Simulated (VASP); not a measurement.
# Hf (P6/mmm) in VASP: relaxation of cell and atoms with r2SCAN

Aim: the relaxation of cell and atoms of Hf with r2SCAN.

Everything below comes from runs of VASP 6.6.1. Logs are shortened: lines on timing, memory, paths and dates and some standing lists are left out, and cuts for length are marked.

## 1. The cell of the first run

The structure is hexagonal, space group P6/mmm (No. 191). The conventional cell has a = 4.962 Å, b = 4.962 Å, c = 3.086 Å, α = 90.00°, β = 90.00°, γ = 120.00°. Within 3.8 Å of Hf (site symmetry -6m2) lie 11 Hf at 2.87 to 3.25 Å. Within 4.1 Å of Hf (site symmetry 6/mmm) lie 14 Hf at 3.09 to 3.25 Å.

This isn't the form of Hf at room conditions, which is hcp.

## 2. Relaxation of cell and atoms, r2SCAN

File POSCAR:

```
Hf
1.0
    4.9623295440      0.0000000000      0.0000000000
   -2.4811647720      4.2975034470      0.0000000000
    0.0000000000      0.0000000000      3.0862322500
Hf
3
Direct
    0.6666666700      0.3333333300      0.5000000000
    0.3333333300      0.6666666700      0.5000000000
    0.0000000000      0.0000000000      0.0000000000
```

File INCAR.step1:

```
SYSTEM = Hf
PREC = Accurate
ENCUT = 600
ISMEAR = 0
SIGMA = 0.1
LREAL = .FALSE.
LASPH = .TRUE.
NELM = 100
GGA = PE
ALGO = Normal
EDIFF = 1E-4
LWAVE = .TRUE.
LCHARG = .FALSE.
KPAR = 4
```

File INCAR.step2:

```
SYSTEM = Hf
PREC = Accurate
ENCUT = 600
EDIFF = 1E-7
ISMEAR = 0
SIGMA = 0.1
LREAL = .FALSE.
LASPH = .TRUE.
NELM = 100
ALGO = Normal
ISIF = 3
LWAVE = .FALSE.
LCHARG = .FALSE.
METAGGA = R2SCAN
LMIXTAU = .TRUE.
IBRION = 2
NSW = 100
EDIFFG = -0.005
ISTART = 1
KPAR = 4
```

File KPOINTS:

```
Automatic mesh
0
G
  12 12 14
  0 0 0
```

Potentials or basis: VASP PAW PBE potentials, release 64 (Hf_pv).

Started as:

```sh
cat potpaw_PBE.64/Hf_pv/POTCAR > POTCAR
cp INCAR.step1 INCAR
mpirun -np 4 vasp_std > vasp.out
cp INCAR.step2 INCAR
mpirun -np 4 vasp_std > vasp.out
```

OUTCAR:

```text
SYSTEM = Hf
   PREC = Accurate
   ENCUT = 600
   EDIFF = 1E-7
   ISMEAR = 0
   LREAL = .FALSE.
   LASPH = .TRUE.
   NELM = 100
   ISIF = 3
   METAGGA = R2SCAN
   IBRION = 2
   NSW = 100
   EDIFFG = -0.005
   ISTART = 1

 ion  position               nearest neighbor table
   1  0.667  0.333  0.500-   2 2.87   2 2.87   2 2.87   3 3.25   3 3.25   3 3.25   3 3.25   3 3.25
                             3 3.25
   2  0.333  0.667  0.500-   1 2.87   1 2.87   1 2.87   3 3.25   3 3.25   3 3.25   3 3.25   3 3.25
                             3 3.25
   3  0.000  0.000  0.000-   1 3.25   2 3.25   1 3.25   2 3.25   2 3.25   2 3.25   1 3.25   1 3.25
                             1 3.25   1 3.25   2 3.25   2 3.25

  LATTYP: Found a hexagonal cell.
 ALAT       =     4.9623295440
 C/A-ratio  =     0.6219321435

  Lattice vectors:

 A1 = (   4.9623295440,   0.0000000000,   0.0000000000)
 A2 = (  -2.4811647720,   4.2975034470,   0.0000000000)
 A3 = (   0.0000000000,   0.0000000000,   3.0862322500)

Analysis of symmetry for initial positions (statically):
=====================================================================
 Subroutine PRICEL returns:
 Original cell was already a primitive cell.

 Routine SETGRP: Setting up the symmetry group for a
 hexagonal supercell.

 Subroutine GETGRP returns: Found 24 space group operations
 (whereof 24 operations were pure point group operations)
 out of a pool of 24 trial point group operations.

The static configuration has the point symmetry D_6h.

Analysis of symmetry for dynamics (positions and initial velocities):
=====================================================================
 Subroutine PRICEL returns:
 Original cell was already a primitive cell.

 Routine SETGRP: Setting up the symmetry group for a
 hexagonal supercell.

 Subroutine GETGRP returns: Found 24 space group operations
 (whereof 24 operations were pure point group operations)
 out of a pool of 24 trial point group operations.

The dynamic configuration has the point symmetry D_6h.

 Subroutine INISYM returns: Found 24 space group operations
 (whereof 24 operations are pure point group operations),
 and found     1 'primitive' translations

----------------------------------------------------------------------------------------

                                     Primitive cell

  volume of cell :      65.8158

  direct lattice vectors                    reciprocal lattice vectors
     4.962329544  0.000000000  0.000000000     0.201518257  0.116346620  0.000000000
    -2.481164772  4.297503447  0.000000000     0.000000000  0.232693240  0.000000000
     0.000000000  0.000000000  3.086232250     0.000000000  0.000000000  0.324019685

  length of vectors
     4.962329544  4.962329544  3.086232250     0.232693240  0.232693240  0.324019685

  position of ions in fractional coordinates (direct lattice)
     0.666666670  0.333333330  0.500000000
     0.333333330  0.666666670  0.500000000
     0.000000000  0.000000000  0.000000000

  ion indices of the primitive-cell ions
   primitive index   ion index
                 1           1
                 2           2
                 3           3

----------------------------------------------------------------------------------------

 KPOINTS: Automatic mesh

Automatic generation of k-mesh.
 Grid dimensions read from file:
 generate k-points for:   12   12   14

 Generating k-lattice:

  Cartesian coordinates                     Fractional coordinates (reciprocal lattice)
     0.016793188  0.009695552  0.000000000     0.083333333  0.000000000  0.000000000
     0.000000000  0.019391103  0.000000000     0.000000000  0.083333333  0.000000000
     0.000000000  0.000000000  0.023144263     0.000000000  0.000000000  0.071428571

  Length of vectors
     0.019391103  0.019391103  0.023144263

  Shift w.r.t. Gamma in fractional coordinates (k-lattice)
     0.000000000  0.000000000  0.000000000

 Subroutine IBZKPT returns following result:
 ===========================================

 Found    152 irreducible k-points:

 Following reciprocal coordinates:
            Coordinates               Weight
  0.000000  0.000000  0.000000      1.000000
  0.083333 -0.000000  0.000000      6.000000
  0.166667 -0.000000  0.000000      6.000000
  0.250000 -0.000000  0.000000      6.000000
  0.333333  0.000000  0.000000      6.000000
  0.416667 -0.000000  0.000000      6.000000
[... 16 lines left out ...]
  0.250000 -0.000000  0.071429     12.000000
  0.333333  0.000000  0.071429     12.000000
 [... further k-points ...]
   k-points           NKPTS =    152   k-points in BZ     NKDIM =    152   number of bands    NBANDS=     19
   number of dos      NEDOS =    301   number of ions     NIONS =      3
   total plane-waves  NPLWV =  44800
   dimension x,y,z NGX =    40 NGY =   40 NGZ =   28
   dimension x,y,z NGXF=    80 NGYF=   80 NGZF=   56
   ions per type =               3
   NGX,Y,Z   is equivalent  to a cutoff of  13.40, 13.40, 15.08 a.u.
   NGXF,Y,Z  is equivalent  to a cutoff of  26.80, 26.80, 30.17 a.u.
 SYSTEM =  Hf
   PREC   = accura    normal or accurate (medium, high low for compatibility)
   ISTART =      1    job   : 0-new  1-cont  2-samecut
   ICHARG =      0    charge: 1-file 2-atom 10-const
   ISPIN  =      1    spin polarized calculation?
   LNONCOLLINEAR =      F non collinear calculations
   LSORBIT =      F    spin-orbit coupling
   LASPH  =      T    aspherical Exc in radial PAW
   ENCUT  =  600.0 eV  44.10 Ry    6.64 a.u.   9.91  9.91  6.16*2*pi/ulx,y,z
   NELM   =    100;   NELMIN=  2; NELMDL=  0     # of ELM steps
   EDIFF  = 0.1E-06   stopping-criterion for ELM
   LREAL  =      F    real-space projection
   EDIFFG = -.5E-02   stopping-criterion for IOM
   NSW    =    100    number of steps for IOM
   IBRION =      2    ionic relax: 0-MD 1-quasi-New 2-CG
   NFREE  =      1    steps in history (QN), initial steepest desc. (CG)
   ISIF   =      3    stress and relaxation
   ISYM   =      2    0-nonsym 1-usesym 2-fastsym
   POTIM  = 0.5000    time-step for ionic-motion
   TEBEG  =    0.0;   TEEND  =   0.0 temperature during run
   PSTRESS=    0.0 pullay stress
   NELECT =      30.0000    total number of electrons
   NUPDOWN=      -1.0000    fix difference up-down
   EMIN   =  10.00;   EMAX   =-10.00  energy-range for DOS
   EFERMI =   0.00;   METHOD = LEGACY
   ISMEAR =     0;   SIGMA  =   0.10  broadening in eV -4-tet -1-fermi 0-gaus
   EFERMI_NEDOS =   21; number of points for ismear=-14 and -15
   IALGO  =     38    algorithm
   IMIX   =      4    mixing-type and parameters
     AMIX     =   0.40;   BMIX     =  1.00
     AMIX_MAG =   1.60;   BMIX_MAG =  1.00
  volume/ion in A,a.u.               =      21.94       148.05
  Fermi-wavevector in a.u.,A,eV,Ry     =   1.259907  2.380879 21.597416  1.587365
  Thomas-Fermi vector in A             =   2.393443
   LORBIT       =      0    0 simple, 1 ext, 2 COOP (PROOUT), +10 PAW based schemes
   METAGGA = R2SCAN    functional components
   LHFCALC =     F    Hartree Fock is set to
   AEXX    =    0.0000 exact exchange contribution
   IVDW    =     0    specifies the selected vdW correction
   LEPSILON=     F    determine dielectric tensor
   LRPA    =     F    only Hartree local field effects (RPA)
 conjugate gradient relaxation of ions
 non-spin polarized calculation
 Gauss-broadening in eV      SIGMA  =   0.10
  energy-cutoff  :      600.00
  volume of cell :       65.82
 maximum number of plane-waves:      2220
 NGX is ok and might be reduce to    40

--------------------------------------- Ionic step        1  -------------------------------------------

 number of electron      30.0000002 magnetization

 Free energy of the ion-electron system (eV)
  ---------------------------------------------------
  ext. energy  EPLUGINS =         0.00000000
  ---------------------------------------------------
  free energy    TOTEN  =      -135.35602748 eV

  energy without entropy =     -135.34583144  energy(sigma->0) =     -135.35092946

------------------------ aborting loop because EDIFF is reached ----------------------------------------

  FORCE on cell =-STRESS in cart. coord.  units (eV):
  Direction    XX          YY          ZZ          XY          YZ          ZX
  --------------------------------------------------------------------------------------
  -------------------------------------------------------------------------------------
  Total        0.0493003      0.0493003     -0.0563140      0.0000000      0.0000000      0.0000000
  in kB        1.2001330      1.2001330     -1.3708712      0.0000000      0.0000000      0.0000000
  external PRESSURE =       0.3431316 kB  Pullay stress =       0.0000000 kB

 VOLUME and BASIS-vectors are now :
 -----------------------------------------------------------------------------
  energy-cutoff  :      600.00
  volume of cell :       65.82
      direct lattice vectors                 reciprocal lattice vectors
     4.962329544  0.000000000  0.000000000     0.201518257  0.116346620  0.000000000
    -2.481164772  4.297503447  0.000000000     0.000000000  0.232693240  0.000000000
     0.000000000  0.000000000  3.086232250     0.000000000  0.000000000  0.324019685
[... 38 lines left out ...]
 POSITION                                       TOTAL-FORCE (eV/Angst)
 -----------------------------------------------------------------------------------
      2.48313      1.43364      1.54172        -0.000000     -0.000000      0.000000
     -0.00000      2.86727      1.54172         0.000000      0.000000     -0.000000
      0.00000      0.00000      0.00000        -0.000000     -0.000000      0.000000
 -----------------------------------------------------------------------------------
    total drift:                                0.000000     -0.000000      0.000000

  FREE ENERGIE OF THE ION-ELECTRON SYSTEM (eV)
  ---------------------------------------------------
  free  energy   TOTEN  =      -135.3560685906 eV

  energy  without entropy=     -135.3459733991  energy(sigma->0) =     -135.35102099

--------------------------------------- Ionic step        3  -------------------------------------------

 number of electron      30.0000002 magnetization

 Free energy of the ion-electron system (eV)
  ---------------------------------------------------
  ext. energy  EPLUGINS =         0.00000000
  ---------------------------------------------------
  free energy    TOTEN  =      -135.35607519 eV

  energy without entropy =     -135.34595241  energy(sigma->0) =     -135.35101380

 E-fermi :   4.7698     XC(G=0): -12.2540

 val. band max:        4.7601829442   @ k =   0.2500   0.1667   0.0000
 cond. band min:       4.7715748642   @ k =   0.3333   0.1667   0.0714
 fundamental gap:      0.0113919199
 Fermi energy:         4.7697643954

 k-point     1 :       0.0000    0.0000    0.0000
  band No.  band energies     occupation
      1     -27.0652      2.00000
      2     -27.0652      2.00000
      3     -27.0651      2.00000
      4     -27.0651      2.00000
      5     -26.6638      2.00000
      6     -26.4275      2.00000
[... 11 lines left out ...]
     18       7.1523      0.00000
     19       7.1523      0.00000
[... 485 lines left out ...]
 k-point    24 :       0.3333    0.0000    0.0714
  band No.  band energies     occupation
      1     -27.2935      2.00000
      2     -27.1274      2.00000
      3     -26.8194      2.00000
      4     -26.8124      2.00000
      5     -26.6514      2.00000
      6     -26.4858      2.00000
[... 11 lines left out ...]
     18       5.9617      0.00000
     19       6.6747      0.00000

 [... further k-points ...]

------------------------ aborting loop because EDIFF is reached ----------------------------------------

  FORCE on cell =-STRESS in cart. coord.  units (eV):
  Direction    XX          YY          ZZ          XY          YZ          ZX
  --------------------------------------------------------------------------------------
  -------------------------------------------------------------------------------------
  Total       -0.0058986     -0.0058986     -0.0089007      0.0000000      0.0000000      0.0000000
  in kB       -0.1435196     -0.1435196     -0.2165652      0.0000000      0.0000000      0.0000000
  external PRESSURE =      -0.1678682 kB  Pullay stress =       0.0000000 kB

 VOLUME and BASIS-vectors are now :
 -----------------------------------------------------------------------------
  energy-cutoff  :      600.00
  volume of cell :       65.85
      direct lattice vectors                 reciprocal lattice vectors
     4.965202361  0.000000000  0.000000000     0.201401660  0.116279303 -0.000000000
    -2.482601181  4.299991380  0.000000000     0.000000000  0.232558606 -0.000000000
     0.000000000  0.000000000  3.084191366     0.000000000 -0.000000000  0.324234096

 POSITION                                       TOTAL-FORCE (eV/Angst)
 -----------------------------------------------------------------------------------
      2.48260      1.43333      1.54210        -0.000000     -0.000000      0.000000
     -0.00000      2.86666      1.54210         0.000000      0.000000      0.000000
      0.00000      0.00000      0.00000        -0.000000     -0.000000      0.000000
 -----------------------------------------------------------------------------------
    total drift:                                0.000000     -0.000000      0.000000

  FREE ENERGIE OF THE ION-ELECTRON SYSTEM (eV)
  ---------------------------------------------------
  free  energy   TOTEN  =      -135.3560751909 eV

  energy  without entropy=     -135.3459524088  energy(sigma->0) =     -135.35101380

 reached required accuracy - stopping structural energy minimisation
```

Run time: 15 min. Hardware: 4 MPI ranks of Oxide Virtual Turin-like, shared host; peak memory 0.34 GiB.

Results:

| Property | Result |
| --- | --- |
| Free energy | -135.3561 eV |
| Relaxed volume | 21.95 Å³/atom |
| Relaxed cell | a = 4.965 Å, b = 4.965 Å, c = 3.084 Å, α = 90.00°, β = 90.00°, γ = 120.00° |
| Space group after relaxing (to 0.1 Å) | P6/mmm (No. 191) |
| Energy gained by relaxing | 0.0 meV/atom |
| Ionic steps | 3 |
| Pressure after relaxing | 0.0 GPa |
| Band gap on the k mesh | zero (bands 15 and 16 overlap by 0.91 eV) |

Final structure:
```yaml
crystal:
  lattice:
    - [4.96520, 0.00000, 0.00000]
    - [-2.48260, 4.29999, 0.00000]
    - [0.00000, 0.00000, 3.08419]
  atoms:
    - { symbol: Hf, position: [0.66667, 0.33333, 0.50000] }
    - { symbol: Hf, position: [0.33333, 0.66667, 0.50000] }
    - { symbol: Hf, position: [0.00000, 0.00000, 0.00000] }
```

Levels at points of the mesh, in eV from the Fermi level:
| k point | band 13 | band 14 | band 15 | band 16 | band 17 | band 18 |
| --- | --- | --- | --- | --- | --- | --- |
| (0.00, 0.00, 0.00) | -0.80 | -0.72 | -0.72 | -0.52 | 1.33 | 2.38 |
| (0.50, 0.00, 0.00) | -0.46 | -0.31 | -0.31 | 0.25 | 0.87 | 1.03 |
| (0.00, 0.00, 0.50) | -2.41 | -2.03 | -2.03 | 1.47 | 1.47 | 2.21 |
| (0.50, 0.00, 0.50) | -1.48 | -0.89 | -0.85 | 0.47 | 0.75 | 1.23 |

Caveat: the PAW data sets were made with another functional, which shifts forces and pressure a little; spin-orbit coupling is left out, which moves the levels of the heavy elements.
